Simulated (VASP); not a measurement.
# LiF (Fm-3m) in VASP: a series of runs

Runs on LiF. Level: PBE. Tasks: single point.

All numbers are computed with VASP 6.6.1; they aren't measurements. Logs are shortened: lines on timing, memory, paths and dates and some standing lists are left out, and cuts for length are marked.

## 1. The cell of the first run

The structure is cubic, space group Fm-3m (No. 225). Conventional cell: a = 4.108 Å, b = 4.108 Å, c = 4.108 Å, α = 90.00°, β = 90.00°, γ = 90.00°. Within 2.7 Å of Li (site symmetry m-3m) lie 6 F at 2.05 Å. F (site symmetry m-3m) has 6 Li at 2.05 Å within 2.7 Å.

## 2. Single point, PBE (8.67 Å³/atom)

INCAR

```
PREC = Accurate
ENCUT = 750
EDIFF = 1E-6
ISMEAR = 0
SIGMA = 0.02
LREAL = F
LASPH = T
NELM = 120
ALGO = Normal
ISIF = 2
LWAVE = F
LCHARG = F
GGA = PE
NBANDS = 12
GGA_COMPAT = F
```

KPOINTS

```
regular mesh
0
Gamma
  10 10 10
```

POSCAR

```
LiF
1.0
    0.0000000000      2.0539768772      2.0539768772
    2.0539768772      0.0000000000      2.0539768772
    2.0539768772      2.0539768772      0.0000000000
Li F
1 1
Direct
    0.0000000000      0.0000000000      0.0000000000
    0.5000000000      0.5000000000      0.5000000000
```

Potentials or basis: VASP PAW PBE potentials, release 64 (Li_sv, F).

Launch:

```console
cat potpaw_PBE.64/Li_sv/POTCAR potpaw_PBE.64/F/POTCAR > POTCAR
mpirun -np 1 vasp_std > vasp.out
```

OUTCAR:

```text
PREC = Accurate
   ENCUT = 750
   EDIFF = 1E-6
   ISMEAR = 0
   LREAL = F
   LASPH = T
   NELM = 120
   ISIF = 2
   GGA = PE

 ion  position               nearest neighbor table
   1  0.000  0.000  0.000-   2 2.05   2 2.05   2 2.05   2 2.05   2 2.05   2 2.05
   2  0.500  0.500  0.500-   1 2.05   1 2.05   1 2.05   1 2.05   1 2.05   1 2.05

  LATTYP: Found a face centered cubic cell.
 ALAT       =     4.1079537544

  Lattice vectors:

 A1 = (   0.0000000000,   2.0539768772,   2.0539768772)
 A2 = (   2.0539768772,   0.0000000000,   2.0539768772)
 A3 = (   2.0539768772,   2.0539768772,   0.0000000000)

Analysis of symmetry for initial positions (statically):
=====================================================================
 Subroutine PRICEL returns:
 Original cell was already a primitive cell.

 Routine SETGRP: Setting up the symmetry group for a
 face centered cubic supercell.

 Subroutine GETGRP returns: Found 48 space group operations
 (whereof 48 operations were pure point group operations)
 out of a pool of 48 trial point group operations.

The static configuration has the point symmetry O_h .

Analysis of symmetry for dynamics (positions and initial velocities):
=====================================================================
 Subroutine PRICEL returns:
 Original cell was already a primitive cell.

 Routine SETGRP: Setting up the symmetry group for a
 face centered cubic supercell.

 Subroutine GETGRP returns: Found 48 space group operations
 (whereof 48 operations were pure point group operations)
 out of a pool of 48 trial point group operations.

The dynamic configuration has the point symmetry O_h .

 Subroutine INISYM returns: Found 48 space group operations
 (whereof 48 operations are pure point group operations),
 and found     1 'primitive' translations

----------------------------------------------------------------------------------------

                                     Primitive cell

  volume of cell :      17.3307

  direct lattice vectors                    reciprocal lattice vectors
     0.000000000  2.053976877  2.053976877    -0.243430199  0.243430199  0.243430199
     2.053976877  0.000000000  2.053976877     0.243430199 -0.243430199  0.243430199
     2.053976877  2.053976877  0.000000000     0.243430199  0.243430199 -0.243430199

  length of vectors
     2.904761957  2.904761957  2.904761957     0.421633473  0.421633473  0.421633473

  position of ions in fractional coordinates (direct lattice)
     0.000000000  0.000000000  0.000000000
     0.500000000  0.500000000  0.500000000

  ion indices of the primitive-cell ions
   primitive index   ion index
                 1           1
                 2           2

----------------------------------------------------------------------------------------

 KPOINTS: regular mesh

Automatic generation of k-mesh.
 Grid dimensions read from file:
 generate k-points for:   10   10   10

 Generating k-lattice:

  Cartesian coordinates                     Fractional coordinates (reciprocal lattice)
    -0.024343020  0.024343020  0.024343020     0.100000000  0.000000000  0.000000000
     0.024343020 -0.024343020  0.024343020     0.000000000  0.100000000  0.000000000
     0.024343020  0.024343020 -0.024343020     0.000000000  0.000000000  0.100000000

  Length of vectors
     0.042163347  0.042163347  0.042163347

  Shift w.r.t. Gamma in fractional coordinates (k-lattice)
     0.000000000  0.000000000  0.000000000

 Subroutine IBZKPT returns following result:
 ===========================================

 Found     47 irreducible k-points:

 Following reciprocal coordinates:
            Coordinates               Weight
  0.000000  0.000000  0.000000      1.000000
  0.100000  0.000000  0.000000      8.000000
  0.200000  0.000000  0.000000      8.000000
  0.300000  0.000000  0.000000      8.000000
  0.400000  0.000000  0.000000      8.000000
  0.500000  0.000000  0.000000      4.000000
[... 16 lines left out ...]
  0.300000  0.300000  0.000000      6.000000
  0.400000  0.300000  0.000000     24.000000
 [... further k-points ...]
   k-points           NKPTS =     47   k-points in BZ     NKDIM =     47   number of bands    NBANDS=     12
   number of dos      NEDOS =    301   number of ions     NIONS =      2
   total plane-waves  NPLWV =  21952
   dimension x,y,z NGX =    28 NGY =   28 NGZ =   28
   dimension x,y,z NGXF=    56 NGYF=   56 NGZF=   56
   ions per type =               1   1
   NGX,Y,Z   is equivalent  to a cutoff of  16.03, 16.03, 16.03 a.u.
   NGXF,Y,Z  is equivalent  to a cutoff of  32.05, 32.05, 32.05 a.u.
 SYSTEM =  unknown system
   PREC   = accura    normal or accurate (medium, high low for compatibility)
   ISTART =      0    job   : 0-new  1-cont  2-samecut
   ICHARG =      2    charge: 1-file 2-atom 10-const
   ISPIN  =      1    spin polarized calculation?
   LNONCOLLINEAR =      F non collinear calculations
   LSORBIT =      F    spin-orbit coupling
[... 71 lines left out ...]
      9      21.8294      0.00000
     10      22.3790      0.00000
     11      22.3790      0.00000
     12      22.3790      0.00000

 k-point     2 :       0.1000    0.0000    0.0000
  band No.  band energies     occupation
      1     -42.4132      2.00000
      2     -21.1520      2.00000
      3      -1.6422      2.00000
      4      -1.3926      2.00000
      5      -1.3926      2.00000
      6       7.4939      0.00000
      7      19.3479      0.00000
      8      20.6867      0.00000
      9      20.6867      0.00000
     10      23.3060      0.00000
     11      23.3453      0.00000
     12      23.3453      0.00000

 k-point     3 :       0.2000    0.0000    0.0000
  band No.  band energies     occupation
      1     -42.4019      2.00000
      2     -21.0576      2.00000
      3      -2.2882      2.00000
      4      -1.4464      2.00000
      5      -1.4464      2.00000
      6       8.1630      0.00000
      7      16.9291      0.00000
      8      19.2674      0.00000
      9      19.2675      0.00000
     10      24.2108      0.00000
     11      24.6527      0.00000
     12      24.6527      0.00000

 k-point     4 :       0.3000    0.0000    0.0000
  band No.  band energies     occupation
      1     -42.3880      2.00000
      2     -20.9367      2.00000
      3      -2.9988      2.00000
      4      -1.5109      2.00000
      5      -1.5109      2.00000
      6       8.7779      0.00000
      7      15.4078      0.00000
      8      18.0851      0.00000
      9      18.0851      0.00000
     10      25.4783      0.00000
     11      26.2470      0.00000
     12      26.2470      0.00000

 k-point     5 :       0.4000    0.0000    0.0000
  band No.  band energies     occupation
      1     -42.3767      2.00000
      2     -20.8352      2.00000
      3      -3.5249      2.00000
      4      -1.5612      2.00000
      5      -1.5612      2.00000
      6       9.0564      0.00000
      7      14.7851      0.00000
      8      17.3221      0.00000
      9      17.3221      0.00000
     10      26.9612      0.00000
     11      27.8550      0.00000
     12      27.8550      0.00000
[... 228 lines left out ...]
      1     -42.3731      2.00000
      2     -20.7779      2.00000
      3      -3.2332      2.00000
      4      -2.4241      2.00000
      5      -1.5937      2.00000
      6      10.1416      0.00000
      7      14.0586      0.00000
      8      17.3421      0.00000
      9      17.5262      0.00000
     10      26.6133      0.00000
     11      26.9604      0.00000
     12      27.1208      0.00000

 k-point    22 :      -0.2000    0.2000    0.0000
  band No.  band energies     occupation
      1     -42.3835      2.00000
      2     -20.8844      2.00000
      3      -2.8711      2.00000
      4      -2.1601      2.00000
      5      -1.4716      2.00000
      6       9.4341      0.00000
      7      14.8708      0.00000
      8      17.7589      0.00000
      9      18.0840      0.00000
     10      25.2083      0.00000
     11      25.4287      0.00000
     12      27.8177      0.00000

 k-point    23 :       0.3000    0.3000    0.0000
  band No.  band energies     occupation
      1     -42.3795      2.00000
      2     -20.8152      2.00000
      3      -3.1365      2.00000
      4      -1.9771      2.00000
      5      -1.9771      2.00000
      6      10.3361      0.00000
      7      16.2279      0.00000
      8      17.0623      0.00000
      9      18.3953      0.00000
     10      18.3953      0.00000
     11      31.7397      0.00000
     12      32.2506      0.00000

 k-point    24 :       0.4000    0.3000    0.0000
  band No.  band energies     occupation
      1     -42.3711      2.00000
      2     -20.7187      2.00000
      3      -3.5128      2.00000
      4      -2.1699      2.00000
      5      -2.0673      2.00000
      6      11.1652      0.00000
      7      15.0526      0.00000
      8      16.5358      0.00000
      9      18.1481      0.00000
     10      19.2109      0.00000
     11      31.2213      0.00000
     12      32.5100      0.00000

 [... further k-points ...]

------------------------ aborting loop because EDIFF is reached ----------------------------------------

  FORCE on cell =-STRESS in cart. coord.  units (eV):
  Direction    XX          YY          ZZ          XY          YZ          ZX
  --------------------------------------------------------------------------------------
  -------------------------------------------------------------------------------------
  Total       -0.2707362     -0.2707362     -0.2707362      0.0000000      0.0000000     -0.0000000
  in kB      -25.0288121    -25.0288121    -25.0288121      0.0000000      0.0000000     -0.0000000
  external PRESSURE =     -25.0288121 kB  Pullay stress =       0.0000000 kB

 VOLUME and BASIS-vectors are now :
 -----------------------------------------------------------------------------
  energy-cutoff  :      750.00
  volume of cell :       17.33
      direct lattice vectors                 reciprocal lattice vectors
     0.000000000  2.053976877  2.053976877    -0.243430199  0.243430199  0.243430199
     2.053976877  0.000000000  2.053976877     0.243430199 -0.243430199  0.243430199
     2.053976877  2.053976877  0.000000000     0.243430199  0.243430199 -0.243430199

 POSITION                                       TOTAL-FORCE (eV/Angst)
 -----------------------------------------------------------------------------------
      0.00000      0.00000      0.00000         0.000000      0.000000     -0.000000
      2.05398      2.05398      2.05398        -0.000000     -0.000000      0.000000
 -----------------------------------------------------------------------------------
    total drift:                                0.000000      0.000000      0.000000

  FREE ENERGIE OF THE ION-ELECTRON SYSTEM (eV)
  ---------------------------------------------------
  free  energy   TOTEN  =        -9.6415385780 eV

  energy  without entropy=       -9.6415385780  energy(sigma->0) =       -9.64153858
```

Wall time 31 s (1 thread of Intel Xeon (Emerald Rapids), shared host); peak memory 0.15 GiB.

Results:

```
Free energy            : -9.6415 eV
Pressure               : -2.5 GPa
Band gap on the k mesh : 8.57 eV
```

Levels at points of the mesh, in eV from the valence-band top:
| k point | band 2 | band 3 | band 4 | band 5 | band 6 | band 7 | band 8 | band 9 |
| --- | --- | --- | --- | --- | --- | --- | --- | --- |
| (0.00, 0.00, 0.00) | -19.82 | 0.00 | 0.00 | 0.00 | 8.57 | 23.20 | 23.20 | 23.20 |
| (0.50, 0.00, 0.00) | -19.42 | -2.35 | -0.21 | -0.21 | 10.47 | 16.04 | 18.43 | 18.43 |
| (0.50, 0.50, 0.00) | -19.20 | -2.76 | -0.91 | -0.91 | 14.27 | 16.20 | 16.73 | 19.55 |

A k mesh can miss the band edges. A hybrid or GW would open this gap; PBE tends to underestimate it.

## 3. Single point, PBE (8.24 Å³/atom)

This run uses another cell than the first one, of 8.24 Å³/atom.

INCAR

```
SYSTEM = LiF
PREC = Accurate ; ENCUT = 750
EDIFF = 1E-6 ; ISMEAR = 0
SIGMA = 0.01 ; LREAL = .False.
LASPH = .True. ; NELM = 120
ALGO = Normal ; ISIF = 2
LWAVE = .False. ; LCHARG = .False.
GGA = PE ; NBANDS = 12
GGA_COMPAT = .False.
```

KPOINTS

```
regular mesh
0
Gamma
  10 10 10
  0 0 0
```

POSCAR

```
LiF
1.0
    0.0000000000      2.0201882177      2.0201882177
    2.0201882177      0.0000000000      2.0201882177
    2.0201882177      2.0201882177      0.0000000000
Li F
1 1
Direct
    0.0000000000      0.0000000000      0.0000000000
    0.5000000000      0.5000000000      0.5000000000
```

Potentials or basis: VASP PAW PBE potentials, release 64 (Li_sv, F).

Launch:

```console
cat potpaw_PBE.64/Li_sv/POTCAR potpaw_PBE.64/F/POTCAR > POTCAR
mpirun -np 1 vasp_std > vasp.out
```

It took 35 s on 1 thread of Intel Xeon 8481C, shared host; peak memory 0.15 GiB.

Results (log left out):

```yaml
Free_energy: -9.6441 eV
Pressure: 0.7 GPa
Band_gap_on_the_k_mesh: 9.00 eV
```

Levels at points of the mesh, in eV from the valence-band top:
```
           k point  band 1  band 2  band 3  band 4  band 5  band 6  band 7  band 8  band 9  band 10
(0.00, 0.00, 0.00)  -40.93  -19.95    0.00    0.00    0.00    9.00   23.85   23.85   23.85    24.24
(0.50, 0.00, 0.00)  -40.87  -19.52   -2.49   -0.22   -0.22   10.73   16.62   18.83   18.83    30.18
(0.50, 0.50, 0.00)  -40.86  -19.26   -2.96   -0.98   -0.98   14.72   16.43   17.32   20.13    20.13
```

## 4. Single point, PBE (7.91 Å³/atom)

This run uses another cell than the first one, of 7.91 Å³/atom.

INCAR

```
SYSTEM = LiF
PREC = Accurate
ENCUT = 750
EDIFF = 1E-6
ISMEAR = 0
SIGMA = 0.02
LREAL = .False.
LASPH = .True.
NELM = 120
ALGO = Normal
ISIF = 2
LWAVE = .False.
LCHARG = .False.
GGA = PE
NBANDS = 12
GGA_COMPAT = .False.
```

KPOINTS is that of step 3.

POSCAR

```
LiF
1.0
    0.0000000000      1.9923199930      1.9923199930
    1.9923199930      0.0000000000      1.9923199930
    1.9923199930      1.9923199930      0.0000000000
Li F
1 1
Direct
    0.0000000000      0.0000000000      0.0000000000
    0.5000000000      0.5000000000      0.5000000000
```

Launch:

```console
cat potpaw_PBE.64/Li_sv/POTCAR potpaw_PBE.64/F/POTCAR > POTCAR
mpirun -np 1 vasp_std > vasp.out
```

It took 13 s on 1 thread of AMD EPYC 7R13 (Zen 3), shared host; peak memory 0.12 GiB.

It converged, with:

```yaml
Free_energy: -9.6322 eV
Pressure: 4.0 GPa
Band_gap_on_the_k_mesh: 9.37 eV
```

Levels at points of the mesh, in eV from the valence-band top:
| k point | band 1 | band 2 | band 3 | band 4 | band 5 | band 6 | band 7 | band 8 | band 9 | band 10 |
| --- | --- | --- | --- | --- | --- | --- | --- | --- | --- | --- |
| (0.00, 0.00, 0.00) | -40.84 | -20.06 | 0.00 | 0.00 | 0.00 | 9.37 | 24.41 | 24.41 | 24.41 | 24.65 |
| (0.50, 0.00, 0.00) | -40.77 | -19.60 | -2.62 | -0.24 | -0.24 | 10.95 | 17.12 | 19.16 | 19.16 | 30.94 |
| (0.50, 0.50, 0.00) | -40.75 | -19.31 | -3.15 | -1.05 | -1.05 | 15.12 | 16.63 | 17.83 | 20.63 | 20.63 |

Caveat: the cell stands under pressure. A k mesh can miss the band edges.

## 5. Single point, PBE (8.58 Å³/atom)

This run uses another cell than the first one, of 8.58 Å³/atom.

INCAR

```
  PREC = Accurate
  ENCUT = 750
  EDIFF = 1E-6
  ISMEAR = 0
  SIGMA = 0.01
  LREAL = False
  LASPH = True
  NELM = 120
  ALGO = Normal
  ISIF = 2
  LWAVE = False
  LCHARG = False
  GGA = PE
  NBANDS = 12
  GGA_COMPAT = False
```

KPOINTS

```
Automatic mesh
0
Gamma
  10 10 10
```

POSCAR

```
LiF
1.0
    0.0000000000      2.0473080742      2.0473080742
    2.0473080742      0.0000000000      2.0473080742
    2.0473080742      2.0473080742      0.0000000000
Li F
1 1
Direct
    0.0000000000      0.0000000000      0.0000000000
    0.5000000000      0.5000000000      0.5000000000
```

Launch:

```console
cat potpaw_PBE.64/Li_sv/POTCAR potpaw_PBE.64/F/POTCAR > POTCAR
mpirun -np 1 vasp_std > vasp.out
```

It took 14 s on 1 thread of Intel Xeon (Emerald Rapids), shared host; peak memory 0.15 GiB.

The run converged. Its results:

```
Free energy            : -9.6433 eV
Pressure               : -1.9 GPa
Band gap on the k mesh : 8.65 eV
```

Levels at points of the mesh, in eV from the valence-band top:
| k point | band 3 | band 4 | band 5 | band 6 | band 7 | band 8 |
| --- | --- | --- | --- | --- | --- | --- |
| (0.00, 0.00, 0.00) | 0.00 | 0.00 | 0.00 | 8.65 | 23.33 | 23.33 |
| (0.50, 0.00, 0.00) | -2.37 | -0.21 | -0.21 | 10.52 | 16.15 | 18.51 |
| (0.50, 0.50, 0.00) | -2.80 | -0.93 | -0.93 | 14.36 | 16.24 | 16.85 |

A k mesh can miss the band edges.

## 6. Single point, PBE (7.66 Å³/atom)

This run uses another cell than the first one, of 7.66 Å³/atom.

INCAR

```
SYSTEM = LiF
PREC = Accurate
ENCUT = 750
EDIFF = 1E-6
ISMEAR = 0
SIGMA = 0.02
LREAL = .False.
LASPH = .True.
NELM = 120
ALGO = Normal
ISIF = 2
LWAVE = .False.
LCHARG = .False.
GGA = PE
NBANDS = 12
GGA_COMPAT = .False.
```

KPOINTS

```
Automatic mesh
0
Gamma
  10 10 10
  0 0 0
```

POSCAR

```
LiF
1.0
    0.0000000000      1.9708955370      1.9708955370
    1.9708955370      0.0000000000      1.9708955370
    1.9708955370      1.9708955370      0.0000000000
Li F
1 1
Direct
    0.0000000000      0.0000000000      0.0000000000
    0.5000000000      0.5000000000      0.5000000000
```

Potentials or basis: VASP PAW PBE potentials, release 64 (Li_sv, F).

Launch:

```console
cat potpaw_PBE.64/Li_sv/POTCAR potpaw_PBE.64/F/POTCAR > POTCAR
mpirun -np 1 vasp_std > vasp.out
```

Wall time 12 s (1 thread of Intel Xeon 8481C, shared host); peak memory 0.15 GiB.

Results (log left out):

```yaml
Free_energy: -9.6132 eV
Pressure: 7.0 GPa
Band_gap_on_the_k_mesh: 9.68 eV
```

Levels at points of the mesh, in eV from the valence-band top:
```tsv
k point	band 2	band 3	band 4	band 5	band 6	band 7	band 8	band 9
(0.00, 0.00, 0.00)	-20.16	0.00	0.00	0.00	9.68	24.84	24.84	24.84
(0.50, 0.00, 0.00)	-19.67	-2.72	-0.25	-0.25	11.13	17.52	19.43	19.43
(0.50, 0.50, 0.00)	-19.36	-3.29	-1.10	-1.10	15.44	16.78	18.24	21.02
```

Caveat: the cell stands under pressure. As with any semilocal functional, this PBE gap is likely too small.

## 7. The runs side by side

```csv
cell,smearing,gap on the mesh (eV),pressure (GPa)
"a = 2.905 Å, angles 60.0°, 2 atoms",gaussian 0.02 eV,8.57,-2.5
"a = 2.857 Å, angles 60.0°, 2 atoms",gaussian 0.01 eV,9.00,0.7
"a = 2.818 Å, angles 60.0°, 2 atoms",gaussian 0.02 eV,9.37,4.0
"a = 2.895 Å, angles 60.0°, 2 atoms",gaussian 0.01 eV,8.65,-1.9
"a = 2.787 Å, angles 60.0°, 2 atoms",gaussian 0.02 eV,9.68,7.0
```

Alike in all rows: task single point; level PBE; potentials or basis VASP PAW PBE potentials, release 64 (Li_sv, F); no spin polarisation; k mesh 10 × 10 × 10; cutoff (eV) 750.

Caveats: the cell stands under pressure (at least some runs).

Total energies depend on the potentials used, so only differences within one code and one set of settings carry meaning.
